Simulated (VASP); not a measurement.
Here is a VASP 6.6.1 calculation.

The input POSCAR:

```
CO2
1.0
   12.0000000000      0.0000000000      0.0000000000
    0.0000000000     12.0000000000      0.0000000000
    0.0000000000      0.0000000000     12.0000000000
C O
1 2
Direct
    0.5000000000      0.5000000000      0.5000000000
    0.5000000000      0.5000000000      0.5966666667
    0.5000000000      0.5000000000      0.4033333333
```

The input INCAR.step1:

```
PREC = Accurate
ENCUT = 520
ISMEAR = 0
SIGMA = 0.01
LREAL = F
LASPH = T
NELM = 100
NBANDS = 15
GGA = PE
ALGO = Normal
EDIFF = 1E-4
LWAVE = T
LCHARG = F
```

Contents of INCAR.step2:

```
PREC = Accurate
ENCUT = 520
EDIFF = 1E-7
ISMEAR = 0
SIGMA = 0.01
LREAL = F
LASPH = T
NELM = 100
ALGO = Normal
ISIF = 2
LWAVE = F
LCHARG = F
METAGGA = R2SCAN
LMIXTAU = T
NBANDS = 15
ISTART = 1
```

File KPOINTS:

```
regular mesh
0
Gamma
  1 1 1
```

Potentials or basis: VASP PAW PBE potentials, release 64 (C, O).

Launch:

```sh
$ cat potpaw_PBE.64/C/POTCAR potpaw_PBE.64/O/POTCAR > POTCAR
$ cp INCAR.step1 INCAR
$ mpirun -np 1 vasp_gam > vasp.out
$ cp INCAR.step2 INCAR
$ mpirun -np 1 vasp_gam > vasp.out
```

Task: What does it give for the gap between the frontier levels?

Result: 9.01 eV.

Task: Predict the largest force.

Result: 0.897 eV/Å.

Forces in eV/Å, atoms in the order of the input:
```
C    0.000  0.000  0.000
O    0.000  0.000  0.897
O    0.000  0.000 -0.897
```

Caveat: the PAW data sets were made with another functional, which shifts forces and pressure a little.

Run time: the r2SCAN single point behind this (3 atoms in its input) needed 13 min on one MPI rank of Intel Xeon 8259CL. The host was shared, so the time is rough.
